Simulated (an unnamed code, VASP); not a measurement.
## One calculation of PbO, two programs

Contents of INCAR:

```
  ALGO = Normal
  EDIFF = 1E-7
  ENCUT = 520
  GGA = PE
  ISIF = 2
  ISMEAR = -1
  LASPH = True
  LCHARG = True
  LELF = True
  LREAL = False
  LVHAR = True
  LWAVE = False
  NBANDS = 28
  NELM = 60
  PREC = Accurate
  SIGMA = 0.02
```

KPOINTS

```
k-points
0
Gamma
  12 12 4
```

File POSCAR:

```
PbO
1.0
    4.1129254848      0.0000000000      0.0000000000
   -2.0564627424      3.6345897487      0.0000000000
    0.0000000000      0.0000000000      5.6222892990
Pb O
2 2
Direct
    0.3369450582      0.6738901164     -0.0196396259
    0.6630549418      0.3261098836      0.4803603741
    0.3289559982      0.6579119964      0.3946396259
    0.6710440018      0.3420880036      0.8946396259
```

Input for the unnamed code:

```yaml
crystal:
  lattice:
    - [4.1129254848, 0.0, 0.0]
    - [-2.0564627424, 3.6345897487, 0.0]
    - [0.0, 0.0, 5.622289299]
  atoms:
    - { symbol: Pb, position: [0.3369450582, 0.6738901164, -0.0196396259] }
    - { symbol: Pb, position: [0.6630549418, 0.3261098836, 0.4803603741] }
    - { symbol: O, position: [0.3289559982, 0.6579119964, 0.3946396259] }
    - { symbol: O, position: [0.6710440018, 0.3420880036, 0.8946396259] }
kpoints:
  mp_grid: { grid: [12, 12, 4] }
  band_path:
    path:
      - [0.0, 0.0, 0.0]
      - [0.5, 0.0, 0.0]
      - [0.3333333333, 0.3333333333, 0.0]
      - [0.0, 0.0, 0.5]
      - [0.5, 0.0, 0.5]
      - [0.3333333333, 0.3333333333, 0.5]
      - [0.276042, 0.361979, 0.414062]
      - [0.0, -0.5, 0.427083]
    npoints: 1
hamiltonian:
  xc: pbe
scf:
  occupations: { method: fermi_dirac, width: 0.02 }
  n_extra_bands: 5
output:
  forces: true
  stress: true
  eigenvalues: true
```

Change from the starting cell: uniaxial_x strain -2.0%.

Alike in both runs: task single point; functional PBE; k mesh 12 × 12 × 4; occupations fermi-dirac, width 0.02 eV; no spin polarisation.

|  | VASP | unnamed code |
| --- | --- | --- |
| version | VASP 6.6.1 | unnamed code |
| potentials or method | VASP PAW PBE potentials, release 64 (Pb_d, O) | plane waves, PAW |
| plane-wave cutoff (eV) | 520 | 420 |
| valence electrons in the cell | 40 | 40 |

The unnamed code gave:

| Property | Result |
| --- | --- |
| gap on the k mesh at the Fermi level (eV) | 1.76 |
| pressure (GPa) | 4.0 |
| traceless stress, the component that is largest in VASP (GPa) | -0.23 |
| rms of the force components (eV/Å) | 0.051 |

Question: Which values does VASP return?

Answer: gap on the k mesh at the Fermi level (eV): 1.76; pressure (GPa): 4.0; traceless stress, the component that is largest in VASP (GPa): -0.25; rms of the force components (eV/Å): 0.059.

Atom by atom the forces differ by 0.008 eV/Å (rms over components).

Neither program's run includes spin-orbit coupling.

Cost of the runs:

- unnamed code: 25 s of wall time on 2 threads (processor not recorded), started by `dft run input.yaml --threads 2 --pin off --max-ram 2211MiB --backend cpu --events-out ev --progress --plain --runs-dir out`.

Each time is that of a single run on a shared host, so it is rough. A time includes anything else that the run computed. The unnamed code was a development build.
